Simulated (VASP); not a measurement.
Wanted: the native input for a VASP 6.6.1 run.

| Item | Value |
| --- | --- |
| Task | single point |
| Functional | PBEsol |
| Potentials or basis | VASP PAW PBE potentials, release 64 (Re) |
| Cutoff | 520 eV |
| k mesh | 15 × 15 × 15 |
| Occupations | fermi-dirac, width 0.05 eV |
| Spin | no spin polarisation |
| Dipole correction | no |
| Further INCAR settings | ALGO = Normal; EDIFF = 1e-06; NBANDS = 18 |

The structure of Re lies in POSCAR:

```
Re
1.0
    1.3562446894      0.7830282365      6.6986080885
   -1.3562446894      0.7830282365      6.6986080885
    0.0000000000     -1.5660564730      6.6986080885
Re
3
Direct
    0.0000000000      0.0000000000      0.0000000000
    0.2221738800      0.2221738800      0.2221738800
    0.7778261200      0.7778261200      0.7778261200
```

This cell differs from its parent crystal: equal xx and yy strain of -2 %.

The input as run:

INCAR

```
SYSTEM = Re
PREC     = Accurate       ! precision mode
ENCUT    = 520            ! plane-wave cutoff, eV
EDIFF    = 1E-6           ! SCF threshold, eV
ISMEAR   = -1             ! smearing method
SIGMA    = 0.05           ! smearing width, eV
LREAL    = .False.        ! projectors in reciprocal space
LASPH    = .True.         ! aspherical terms in the spheres
NELM     = 100            ! most SCF steps
ALGO     = Normal         ! electronic algorithm
ISIF     = 2              ! what is computed and relaxed
LWAVE    = .False.        ! write WAVECAR
LCHARG   = .True.         ! write CHGCAR
GGA      = PS             ! functional
LELF     = .True.         ! ELF
LVHAR    = .True.       
NBANDS   = 18             ! bands
```

KPOINTS

```
regular mesh
0
Gamma
  15 15 15
  0 0 0
```

Potentials or basis: VASP PAW PBE potentials, release 64 (Re).

Launch:

```bash
$ cat potpaw_PBE.64/Re/POTCAR > POTCAR
$ mpirun -np 1 vasp_std > vasp.out
```

Results of the run:

```json
{"Pressure": "9.9 GPa", "Largest force": "0.097 eV/Å", "Band gap on the k mesh": "zero (an odd number of electrons rules out a gap without spin polarisation)"}
```

Caveat: the cell differs from its parent crystal (equal xx and yy strain of -2 %); the stress differs along the axes, from 3 to 14 GPa; the PAW data sets were made with another functional, which shifts forces and pressure a little; spin-orbit coupling is left out, which moves the levels of the heavy elements.

Run time: 16 min on 1 thread of Intel(R) Xeon(R) 6975P-C (Granite Rapids) (shared host), peak memory 0.55 GiB.
